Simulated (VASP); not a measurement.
# HfB (Fm-3m) in VASP: further runs

The runs below take HfB through elastic constants, with PBE.

Everything below comes from runs of VASP 6.6.1. Logs are shortened: lines on timing, memory, paths and dates and some standing lists are left out, and cuts for length are marked.

## (1) The cell of the first run

It takes space group Fm-3m (No. 225, cubic). Conventional cell: a = 4.751 Å, b = 4.751 Å, c = 4.751 Å, α = 90.00°, β = 90.00°, γ = 90.00°. Within 3.1 Å of Hf (site symmetry m-3m) lie 6 B at 2.38 Å. Within 3.1 Å of B (site symmetry m-3m) lie 6 Hf at 2.38 Å.

## (2) Elastic constants, PBE

Contents of INCAR:

```
SYSTEM = HfB
ALGO     = Normal         ! electronic algorithm
EDIFF    = 1E-8           ! SCF threshold, eV
ENCUT    = 500            ! plane-wave cutoff, eV
GGA      = PE             ! functional
GGA_COMPAT= .FALSE.      
IBRION   = 6              ! ionic algorithm
ISIF     = 3              ! what is computed and relaxed
ISMEAR   = -1             ! smearing method
LASPH    = .TRUE.         ! aspherical terms in the spheres
LCHARG   = .FALSE.        ! write CHGCAR
LREAL    = .FALSE.        ! projectors in reciprocal space
LWAVE    = .FALSE.        ! write WAVECAR
NBANDS   = 14             ! bands
NELM     = 120            ! most SCF steps
NFREE    = 2            
NSW      = 1              ! ionic steps
POTIM    = 0.015          ! step
PREC     = Accurate       ! precision mode
SIGMA    = 0.15           ! smearing width, eV
```

Contents of KPOINTS:

```
k-points
0
G
  16 16 16
  0 0 0
```

Contents of POSCAR:

```
HfB
1.0
    0.0000000000      2.3752645417      2.3752645417
    2.3752645417      0.0000000000      2.3752645417
    2.3752645417      2.3752645417      0.0000000000
Hf B
1 1
Direct
    0.5000000000      0.5000000000      0.5000000000
    0.0000000000      0.0000000000      0.0000000000
```

Potentials or basis: VASP PAW PBE potentials, release 64 (Hf_pv, B).

Run with:

```bash
> cat potpaw_PBE.64/Hf_pv/POTCAR potpaw_PBE.64/B/POTCAR > POTCAR
> mpirun -np 1 vasp_std > vasp.out
```

OUTCAR:

```text
SYSTEM = HfB
   EDIFF = 1E-8
   ENCUT = 500
   GGA = PE
   IBRION = 6
   ISIF = 3
   ISMEAR = -1
   LASPH = .TRUE.
   LREAL = .FALSE.
   NELM = 120
   NFREE = 2
   NSW = 1
   POTIM = 0.015
   PREC = Accurate

 ion  position               nearest neighbor table
   1  0.500  0.500  0.500-   2 2.38   2 2.38   2 2.38   2 2.38   2 2.38   2 2.38
   2  0.000  0.000  0.000-   1 2.38   1 2.38   1 2.38   1 2.38   1 2.38   1 2.38

  LATTYP: Found a face centered cubic cell.
 ALAT       =     4.7505290834

  Lattice vectors:

 A1 = (   0.0000000000,   2.3752645417,   2.3752645417)
 A2 = (   2.3752645417,   0.0000000000,   2.3752645417)
 A3 = (   2.3752645417,   2.3752645417,   0.0000000000)

Analysis of symmetry for initial positions (statically):
=====================================================================
 Subroutine PRICEL returns:
 Original cell was already a primitive cell.

 Routine SETGRP: Setting up the symmetry group for a
 face centered cubic supercell.

 Subroutine GETGRP returns: Found 48 space group operations
 (whereof 48 operations were pure point group operations)
 out of a pool of 48 trial point group operations.

The static configuration has the point symmetry O_h .

Analysis of symmetry for dynamics (positions and initial velocities):
=====================================================================
 Subroutine PRICEL returns:
 Original cell was already a primitive cell.

 Routine SETGRP: Setting up the symmetry group for a
 face centered cubic supercell.

 Subroutine GETGRP returns: Found 48 space group operations
 (whereof 48 operations were pure point group operations)
 out of a pool of 48 trial point group operations.

The dynamic configuration has the point symmetry O_h .

 Subroutine INISYM returns: Found 48 space group operations
 (whereof 48 operations are pure point group operations),
 and found     1 'primitive' translations

----------------------------------------------------------------------------------------

                                     Primitive cell

  volume of cell :      26.8019

  direct lattice vectors                    reciprocal lattice vectors
     0.000000000  2.375264542  2.375264542    -0.210502869  0.210502869  0.210502869
     2.375264542  0.000000000  2.375264542     0.210502869 -0.210502869  0.210502869
     2.375264542  2.375264542  0.000000000     0.210502869  0.210502869 -0.210502869

  length of vectors
     3.359131329  3.359131329  3.359131329     0.364601664  0.364601664  0.364601664

  position of ions in fractional coordinates (direct lattice)
     0.500000000  0.500000000  0.500000000
     0.000000000  0.000000000  0.000000000

  ion indices of the primitive-cell ions
   primitive index   ion index
                 1           1
                 2           2

----------------------------------------------------------------------------------------

 KPOINTS: k-points

Automatic generation of k-mesh.
 Grid dimensions read from file:
 generate k-points for:   16   16   16

 Generating k-lattice:

  Cartesian coordinates                     Fractional coordinates (reciprocal lattice)
    -0.013156429  0.013156429  0.013156429     0.062500000  0.000000000  0.000000000
     0.013156429 -0.013156429  0.013156429     0.000000000  0.062500000  0.000000000
     0.013156429  0.013156429 -0.013156429     0.000000000  0.000000000  0.062500000

  Length of vectors
     0.022787604  0.022787604  0.022787604

  Shift w.r.t. Gamma in fractional coordinates (k-lattice)
     0.000000000  0.000000000  0.000000000

 Subroutine IBZKPT returns following result:
 ===========================================

 Found    145 irreducible k-points:

 Following reciprocal coordinates:
            Coordinates               Weight
  0.000000  0.000000  0.000000      1.000000
[... 65 lines left out ...]
  Thomas-Fermi vector in A             =   2.418360
   LORBIT       =      0    0 simple, 1 ext, 2 COOP (PROOUT), +10 PAW based schemes
   GGA     = PE    functional components
   LHFCALC =     F    Hartree Fock is set to
   AEXX    =    0.0000 exact exchange contribution
   IVDW    =     0    specifies the selected vdW correction
   LEPSILON=     F    determine dielectric tensor
   LRPA    =     F    only Hartree local field effects (RPA)
 finite differences with symmetry
 non-spin polarized calculation
  energy-cutoff  :      500.00
  volume of cell :       26.80
 maximum number of plane-waves:       701
   NGX = 13   NGY = 13   NGZ = 13

--------------------------------------- Ionic step        1  -------------------------------------------

 number of electron      13.0000000 magnetization

 Free energy of the ion-electron system (eV)
  ---------------------------------------------------
  ext. energy  EPLUGINS =         0.00000000
  ---------------------------------------------------
  free energy    TOTEN  =       -17.45682548 eV

  energy without entropy =      -17.37537768  energy(sigma->0) =      -17.41610158

------------------------ aborting loop because EDIFF is reached ----------------------------------------

  FORCE on cell =-STRESS in cart. coord.  units (eV):
  Direction    XX          YY          ZZ          XY          YZ          ZX
  --------------------------------------------------------------------------------------
  -------------------------------------------------------------------------------------
  Total        1.7309130      1.7309130      1.7309130      0.0000000     -0.0000000      0.0000000
  in kB      103.4712921    103.4712921    103.4712921      0.0000000     -0.0000000      0.0000000
  external PRESSURE =     103.4712921 kB  Pullay stress =       0.0000000 kB
[... 89 lines left out ...]
  FREE ENERGIE OF THE ION-ELECTRON SYSTEM (eV)
  ---------------------------------------------------
  free  energy   TOTEN  =       -17.4214960423 eV

  energy  without entropy=      -17.3412384374  energy(sigma->0) =      -17.38136724

[... ionic steps 4 to 14 ...]

--------------------------------------- Ionic step       15  -------------------------------------------

 number of electron      13.0000000 magnetization

------------------------ aborting loop because EDIFF is reached ----------------------------------------
[... 67 lines left out ...]
--------------------------------------- Ionic step       17  -------------------------------------------

 number of electron      13.0000000 magnetization

 Free energy of the ion-electron system (eV)
  ---------------------------------------------------
  ext. energy  EPLUGINS =         0.00000000
  ---------------------------------------------------
  free energy    TOTEN  =       -17.45580891 eV

  energy without entropy =      -17.37436930  energy(sigma->0) =      -17.41508910

 E-fermi :   4.6476     XC(G=0): -11.9085

 val. band max:        4.6206860923   @ k =  -0.3750   0.3750   0.0625
 cond. band min:       4.6885867355   @ k =   0.0625   0.3750   0.1875
 fundamental gap:      0.0679006432
 Fermi energy:         4.6476200865

 k-point     1 :       0.0000    0.0000    0.0000
  band No.  band energies     occupation
      1     -24.1413      2.00000
      2     -24.1411      2.00000
      3     -24.1411      2.00000
      4      -4.6979      2.00000
      5       6.7085      0.00000
      6       6.7085      0.00000
      7       6.7132      0.00000
      8       8.2647      0.00000
      9       8.3252      0.00000
     10       8.3252      0.00000
     11       8.5108      0.00000
     12       8.5675      0.00000
     13      15.9532      0.00000
     14      16.3591      0.00000
[... 377 lines left out ...]
      1     -24.1923      2.00000
      2     -24.1559      2.00000
      3     -24.1431      2.00000
      4      -4.4281      2.00000
      5       5.9962      0.00025
      6       6.0531      0.00017
      7       6.4720      0.00001
      8       6.8660      0.00000
      9       7.8883      0.00000
     10       8.8993      0.00000
     11       9.7696      0.00000
     12      10.7947      0.00000
     13      16.6366      0.00000
     14      16.7191      0.00000

 [... further k-points ...]
[... 5 lines left out ...]
  --------------------------------------------------------------------------------------
  -------------------------------------------------------------------------------------
  Total        1.7397597      1.7300192      1.7300192      0.0000000      0.0000000      0.0000000
  in kB      104.0001355    103.4178603    103.4178603      0.0000000      0.0000000      0.0000000
  external PRESSURE =     103.6119520 kB  Pullay stress =       0.0000000 kB
[... 17 lines left out ...]
  FREE ENERGIE OF THE ION-ELECTRON SYSTEM (eV)
  ---------------------------------------------------
  free  energy   TOTEN  =       -17.4558089108 eV

  energy  without entropy=      -17.3743692964  energy(sigma->0) =      -17.41508910

 INTERNAL STRAIN TENSORS FROM STRAINED CELLS
 ============================================

 INTERNAL STRAIN TENSOR FOR ION    1 for displacements in x,y,z  (eV/Angst):
          X           Y           Z          XY          YZ          ZX
  --------------------------------------------------------------------------------
  x     0.00000     0.00000    -0.00000    -0.00000     0.00000     0.00000
  y    -0.00000    -0.00000     0.00000    -0.00000     0.00000     0.00000
  z    -0.00000    -0.00000     0.00000     0.00000    -0.00000     0.00000

 INTERNAL STRAIN TENSORS FROM DISPLACED ATOMS
 ============================================

 INTERNAL STRAIN TENSOR FOR ION    1 for displacements in x,y,z  (eV/Angst):
          X           Y           Z          XY          YZ          ZX
  --------------------------------------------------------------------------------
  x     0.00000     0.00000     0.00000     0.00000     0.00000     0.00000
  y     0.00000     0.00000     0.00000     0.00000     0.00000     0.00000
  z     0.00000     0.00000     0.00000     0.00000     0.00000     0.00000

 INTERNAL STRAIN TENSOR FOR ION    2 for displacements in x,y,z  (eV/Angst):
          X           Y           Z          XY          YZ          ZX
  --------------------------------------------------------------------------------
  x     0.00000     0.00000     0.00000     0.00000     0.00000     0.00000
  y     0.00000     0.00000     0.00000     0.00000     0.00000     0.00000
  z     0.00000     0.00000     0.00000     0.00000     0.00000     0.00000

 Eigenvectors and eigenvalues of the dynamical matrix
 ----------------------------------------------------

   1 f  =   14.722387 THz    92.503486 2PiTHz  491.085973 cm-1    60.886873 meV
             X         Y         Z           dx          dy          dz
      2.375265  2.375265  2.375265     0.000000    0.238985    0.000000
      0.000000  0.000000  0.000000     0.000000   -0.971023    0.000000
[... 21 lines left out ...]
   6 f/i=    0.000119 THz     0.000749 2PiTHz    0.003976 cm-1     0.000493 meV
             X         Y         Z           dx          dy          dz
      2.375265  2.375265  2.375265     0.000000   -0.971023    0.000000
      0.000000  0.000000  0.000000     0.000000   -0.238985    0.000000

--------------------------------------------------------------------------------------------------------

 ELASTIC MODULI CONTR FROM IONIC RELAXATION (kBar)
 Direction    XX          YY          ZZ          XY          YZ          ZX
 --------------------------------------------------------------------------------
 XX           0.0000      0.0000      0.0000      0.0000      0.0000      0.0000
 YY           0.0000      0.0000      0.0000      0.0000      0.0000      0.0000
 ZZ           0.0000      0.0000      0.0000      0.0000      0.0000      0.0000
 XY           0.0000      0.0000      0.0000      0.0000      0.0000      0.0000
 YZ           0.0000      0.0000      0.0000      0.0000      0.0000      0.0000
 ZX           0.0000      0.0000      0.0000      0.0000      0.0000      0.0000
 --------------------------------------------------------------------------------

 TOTAL ELASTIC MODULI (kBar)
 Direction    XX          YY          ZZ          XY          YZ          ZX
 --------------------------------------------------------------------------------
 XX        4679.4329    670.7220    670.7220      0.0000      0.0000     -0.0000
 YY         670.7220   4679.4329    670.7220      0.0000      0.0000     -0.0000
 ZZ         670.7220    670.7220   4679.4329      0.0000      0.0000      0.0000
 XY           0.0000      0.0000      0.0000    571.2291      0.0000     -0.0000
 YZ           0.0000      0.0000      0.0000      0.0000    571.2291      0.0000
 ZX          -0.0000     -0.0000      0.0000     -0.0000      0.0000    571.2291
 --------------------------------------------------------------------------------
```

It took 13 min on 1 thread of Intel Xeon 6975P-C (Granite Rapids), shared host; peak memory 0.72 GiB.

Results:

```yaml
Elastic_constants_C11_C12_C44: 478, 77, 57 GPa
Voigt_bulk_modulus: 211 GPa
Highest_phonon_frequency_at_Γ: 491 cm⁻¹
```

Phonon frequencies in cm⁻¹ (negative: imaginary):
| q point | frequencies |
| --- | --- |
| (0.000, 0.000, 0.000) | 0 0 0 491 491 491 |

Elastic tensor in Voigt notation (GPa, in the Cartesian axes of the cell as first typed):
```
478  77  77   0   0   0
 77 478  77   0   0   0
 77  77 478   0   0   0
  0   0   0  57   0   0
  0   0   0   0  57   0
  0   0   0   0   0  57
```

Clamped-ion elastic tensor (GPa):
```
478  77  77   0   0   0
 77 478  77   0   0   0
 77  77 478   0   0   0
  0   0   0  57   0   0
  0   0   0   0  57   0
  0   0   0   0   0  57
```

Pressure term: the cell is under a pressure of 10.3 GPa, the mean of the first three numbers on OUTCAR's first "in kB" line. With IBRION = 6, VASP's tables follow a convention in which the nine constants of the upper-left block (C11, C12, …, C33) lack the cell's pressure, while stability, moduli and sound speeds follow from the slopes of stress against strain, which include it. So 10.3 GPa was added to those nine, and the others, such as C44, are unchanged. That makes C11 478 GPa in place of 468, and the Voigt bulk modulus 211 GPa in place of 201. The table in the OUTCAR excerpt is as VASP printed it.

Caveat: the cell is under stress, which shifts elastic constants; spin-orbit coupling is left out, which moves the levels of the heavy elements.

## (3) Elastic constants, PBE

This run uses another cell than the first one, of 13.90 Å³/atom.

Contents of INCAR:

```
SYSTEM = HfB
  ALGO = Normal
  EDIFF = 1E-8
  ENCUT = 500
  GGA = PE
  GGA_COMPAT = .FALSE.
  IBRION = 6
  ISIF = 3
  ISMEAR = -1
  LASPH = .TRUE.
  LCHARG = .FALSE.
  LREAL = .FALSE.
  LWAVE = .FALSE.
  NBANDS = 14
  NELM = 120
  NFREE = 2
  NSW = 1
  POTIM = 0.015
  PREC = Accurate
  SIGMA = 0.15
```

KPOINTS is that of step 2.

Contents of POSCAR:

```
HfB
1.0
    0.0000000000      2.4042845019      2.4042845019
    2.4042845019      0.0000000000      2.4042845019
    2.4042845019      2.4042845019      0.0000000000
Hf B
1 1
Direct
    0.5000000000      0.5000000000      0.5000000000
    0.0000000000      0.0000000000      0.0000000000
```

Potentials or basis: VASP PAW PBE potentials, release 64 (Hf_pv, B).

Run with:

```bash
> cat potpaw_PBE.64/Hf_pv/POTCAR potpaw_PBE.64/B/POTCAR > POTCAR
> mpirun -np 1 vasp_std > vasp.out
```

OUTCAR:

```text
SYSTEM = HfB
   EDIFF = 1E-8
   ENCUT = 500
   GGA = PE
   IBRION = 6
   ISIF = 3
   ISMEAR = -1
   LASPH = .TRUE.
   LREAL = .FALSE.
   NELM = 120
   NFREE = 2
   NSW = 1
   POTIM = 0.015
   PREC = Accurate

 ion  position               nearest neighbor table
[... 858 lines left out ...]
   1 f  =   13.942118 THz    87.600912 2PiTHz  465.059004 cm-1    57.659942 meV
             X         Y         Z           dx          dy          dz
      2.404285  2.404285  2.404285     0.228957    0.068473    0.000000
      0.000000  0.000000  0.000000    -0.930313   -0.278223    0.000000
[... 21 lines left out ...]
   6 f/i=    0.000006 THz     0.000035 2PiTHz    0.000183 cm-1     0.000023 meV
             X         Y         Z           dx          dy          dz
      2.404285  2.404285  2.404285     0.000709   -0.109666   -0.964812
      0.000000  0.000000  0.000000     0.000175   -0.026990   -0.237448

--------------------------------------------------------------------------------------------------------

 ELASTIC MODULI CONTR FROM IONIC RELAXATION (kBar)
 Direction    XX          YY          ZZ          XY          YZ          ZX
 --------------------------------------------------------------------------------
 XX           0.0000      0.0000      0.0000      0.0000      0.0000      0.0000
 YY           0.0000      0.0000      0.0000      0.0000      0.0000      0.0000
 ZZ           0.0000      0.0000      0.0000      0.0000      0.0000      0.0000
 XY           0.0000      0.0000      0.0000      0.0000      0.0000      0.0000
 YZ           0.0000      0.0000      0.0000      0.0000      0.0000      0.0000
 ZX           0.0000      0.0000      0.0000      0.0000      0.0000      0.0000
 --------------------------------------------------------------------------------

 TOTAL ELASTIC MODULI (kBar)
 Direction    XX          YY          ZZ          XY          YZ          ZX
 --------------------------------------------------------------------------------
 XX        4163.0197    632.9289    632.9289      0.0000      0.0000      0.0000
 YY         632.9289   4163.0197    632.9289     -0.0000     -0.0000      0.0000
 ZZ         632.9289    632.9289   4163.0197      0.0000      0.0000     -0.0000
 XY           0.0000     -0.0000      0.0000    545.9966     -0.0000      0.0000
 YZ           0.0000     -0.0000      0.0000     -0.0000    545.9966      0.0000
 ZX           0.0000      0.0000     -0.0000      0.0000      0.0000    545.9966
 --------------------------------------------------------------------------------
```

OSZICAR:

```text
N       E                     dE             d eps       ncg     rms          rms(c)
DAV:   1     0.201076929495E+02    0.20108E+02   -0.68194E+03  4060   0.834E+02
DAV:   2    -0.182018777524E+02   -0.38310E+02   -0.36372E+02  5172   0.185E+02
[... 198 lines left out ...]
DAV:   1    -0.174989961710E+02   -0.14506E-02   -0.51167E-01 10234   0.345E+00    0.459E-01
DAV:   2    -0.174978649911E+02    0.11312E-02   -0.35513E-03 12430   0.349E-01    0.229E-01
DAV:   3    -0.174975370881E+02    0.32790E-03   -0.93957E-04 10994   0.156E-01    0.324E-02
DAV:   4    -0.174975449489E+02   -0.78609E-05   -0.83355E-05 12760   0.484E-02    0.201E-02
DAV:   5    -0.174975455695E+02   -0.62054E-06   -0.99831E-07 11506   0.854E-03    0.706E-03
DAV:   6    -0.174975455505E+02    0.18942E-07   -0.13778E-07 12232   0.265E-03    0.168E-03
DAV:   7    -0.174975455550E+02   -0.44522E-08   -0.19108E-08 11254   0.894E-04
  17 F= -.17497546E+02 E0= -.17455221E+02  d E =-.846494E-01
```

Run time: 24 min. Hardware: 1 thread of Intel Xeon 6975P-C (Granite Rapids), shared host; peak memory 0.75 GiB.

Results:

- Elastic constants C11, C12, C44: 419, 66, 55 GPa
- Voigt bulk modulus: 184 GPa
- Highest phonon frequency at Γ: 465 cm⁻¹

Phonon frequencies in cm⁻¹ (negative: imaginary):
```tsv
q point	frequencies
(0.000, 0.000, 0.000)	0 0 0 465 465 465
```

Elastic tensor in Voigt notation (GPa, in the Cartesian axes of the cell as first typed):
```
419  66  66   0   0   0
 66 419  66   0   0   0
 66  66 419   0   0   0
  0   0   0  55   0   0
  0   0   0   0  55   0
  0   0   0   0   0  55
```

Clamped-ion elastic tensor (GPa):
```
419  66  66   0   0   0
 66 419  66   0   0   0
 66  66 419   0   0   0
  0   0   0  55   0   0
  0   0   0   0  55   0
  0   0   0   0   0  55
```

Pressure term: here the cell is under a pressure of 3.2 GPa, so 3.2 GPa was added to the nine constants of the upper-left block (C11, C12, …, C33). That makes C11 419 GPa in place of 416, and the Voigt bulk modulus 184 GPa in place of 181. The table in the OUTCAR excerpt is as VASP printed it.

Caveat: the cell is under stress, which shifts elastic constants; spin-orbit coupling is left out, which moves the levels of the heavy elements.
